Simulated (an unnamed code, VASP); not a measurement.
**Two plane-wave programs on Zr2SeS2**

File INCAR:

```
SYSTEM = Zr2SeS2
ALGO = Normal
EDIFF = 1E-7
EDIFFG = -0.04
ENCUT = 600
GGA = PE
IBRION = 2
ISIF = 3
ISMEAR = 0
LASPH = .True.
LCHARG = .False.
LREAL = .False.
LWAVE = .False.
NELM = 60
NSW = 90
PREC = Accurate
SIGMA = 0.1
```

File KPOINTS:

```
k-points
0
Gamma
  6 6 4
  0 0 0
```

Contents of POSCAR:

```
Zr2SeS2
1.0
    4.5193165600      0.0000000000      0.0000000000
   -2.2596582800      3.9138429500      0.0000000000
    0.0000000000      0.0000000000      7.4345836100
Zr Se S
2 1 2
Direct
    0.3333333300      0.6666666700      0.6200000000
    0.6666666700      0.3333333300      0.3800000000
    0.0000000000      0.0000000000      0.0000000000
    0.3333333300      0.6666666700      0.2599999900
    0.6666666700      0.3333333300      0.7400000100
```

Input for the unnamed code:

```yaml
crystal:
  lattice:
    - [4.51931656, 0.0, 0.0]
    - [-2.25965828, 3.91384295, 0.0]
    - [0.0, 0.0, 7.43458361]
  atoms:
    - { symbol: Zr, position: [0.33333333, 0.66666667, 0.62] }
    - { symbol: Zr, position: [0.66666667, 0.33333333, 0.38] }
    - { symbol: Se, position: [0.0, 0.0, 0.0] }
    - { symbol: S, position: [0.33333333, 0.66666667, 0.25999999] }
    - { symbol: S, position: [0.66666667, 0.33333333, 0.74000001] }
basis:
  ecutwfc: 420
kpoints:
  mp_grid: { grid: [6, 6, 4] }
hamiltonian:
  xc: pbe
scf:
  occupations: { method: gaussian, width: 0.1 }
  lower_state_search: "off"
output:
  forces: true
  stress: true
  eigenvalues: true
relax:
  adjacent_minimum: "off"
  f_tol: 0.04
  max_steps: 70
  cell: { stress_tol: 0.4 }
```

Change from the starting cell: species swapped into the YbMn2Sb2 type (P-3m1, No. 164).

Alike in both runs: task relaxation of cell and atoms; functional PBE; k mesh 6 × 6 × 4; occupations gaussian, width 0.1 eV; no spin polarisation.

|  | VASP | unnamed code |
| --- | --- | --- |
| version | VASP 6.6.1 | unnamed code |
| potentials or method | VASP PAW PBE potentials, release 64 (Zr_sv, Se, S), cutoff 600 eV | scalar-relativistic, plane waves, PAW |
| valence electrons in the cell | 42 | 52 |

VASP gave:

- gap on the k mesh at the Fermi level, each at its own relaxed structure (eV): none
- relaxed volume (Å³/atom): 21.24
- relaxed cell length with the largest relative difference (Å): 6.456

Task: What did the unnamed code give for the same quantities?

Result: gap on the k mesh at the Fermi level, each at its own relaxed structure (eV): none; relaxed volume (Å³/atom): 21.17; relaxed cell length with the largest relative difference (Å): 6.446.

A gap of «none» marks a metal or a gap that the smearing closes. VASP's potentials hold 42 valence electrons a cell and the unnamed code's 52, so a difference there can come from the potentials and not from the codes.

Noted on VASP's run: the volume moved by over 15 %.

Cost of the runs:

- unnamed code: 88 s of wall time on 1 thread of an Intel Xeon at 2.5 GHz (Skylake/Cascade Lake), started by `dft run input.yaml --threads 1 --pin off --max-ram 2560MiB --backend cpu --events-out ev --progress --plain --runs-dir out`.

Each time is that of a single run on a shared host, so it is rough. The unnamed code's time covers its whole relaxation, of 7 steps. The unnamed code was a development build. These times show the scale of the cost.
